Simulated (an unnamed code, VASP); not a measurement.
One calculation of NaI, two programs

INCAR

```
  ALGO = Normal
  EDIFF = 1E-7
  ENCUT = 520
  GGA = PE
  GGA_COMPAT = F
  ISIF = 2
  ISMEAR = 0
  LASPH = T
  LCHARG = F
  LNONCOLLINEAR = T
  LORBIT = 11
  LORBMOM = T
  LREAL = F
  LSORBIT = T
  LWAVE = F
  MAGMOM = 0 0 0 0 0 0
  NBANDS = 26
  NELM = 150
  PREC = Accurate
  SIGMA = 0.01
```

The input KPOINTS:

```
k-points
0
Gamma
  8 8 8
```

Contents of POSCAR:

```
NaI
1.0
    0.0000000000      3.2297205588      3.2297205588
    3.2297205588      0.0000000000      3.2297205588
    3.2297205588      3.2297205588      0.0000000000
Na I
1 1
Direct
    0.0000000000      0.0000000000      0.0000000000
    0.5000000000      0.5000000000      0.5000000000
```

Input for the unnamed code:

```yaml
crystal:
  lattice:
    - [0.0, 3.2297205588, 3.2297205588]
    - [3.2297205588, 0.0, 3.2297205588]
    - [3.2297205588, 3.2297205588, 0.0]
  atoms:
    - { symbol: Na, position: [0.0, 0.0, 0.0] }
    - { symbol: I, position: [0.5, 0.5, 0.5] }
kpoints:
  mp_grid: { grid: [8, 8, 8] }
  band_path:
    path:
      - [0.0, 0.0, 0.0]
      - [0.5, 0.0, 0.5]
      - [0.625, 0.25, 0.625]
      - [0.375, 0.375, 0.75]
      - [0.5, 0.5, 0.5]
      - [0.5, 0.25, 0.75]
    npoints: 1
hamiltonian:
  xc: pbe
scf:
  occupations: { method: fixed }
  n_extra_bands: 8
magnetization:
  noncollinear: true
  spin_orbit: true
output:
  forces: true
  stress: true
  eigenvalues: true
```

Alike in both runs: task single point; functional PBE; k mesh 8 × 8 × 8; non-collinear spin, spin-orbit coupling.

|  | VASP | unnamed code |
| --- | --- | --- |
| version | VASP 6.6.1 | unnamed code |
| potentials or method | VASP PAW PBE potentials, release 64 (Na_pv, I) | plane waves, PAW |
| plane-wave cutoff (eV) | 520 | 420 |
| occupations | gaussian, width 0.01 eV | fixed |
| valence electrons in the cell | 14 | 26 |

VASP gave:

```
pressure (GPa) : 0.6
```

Which values does the unnamed code return?

Pressure (GPa): 0.5.

VASP's potentials hold 14 valence electrons a cell and the unnamed code's 26, so a difference there can come from the potentials and not from the codes.

Time and hardware:

- unnamed code: 8.6 s of wall time on 2 threads of an Arm Neoverse V1, started by `dft run input.yaml --threads 2 --pin off --max-ram 2211MiB --backend cpu --events-out ev --progress --plain --runs-dir out`.

Each run was timed once on a host shared with other jobs, which can slow it. A run may also have computed things that aren't shown. The unnamed code was a development build.
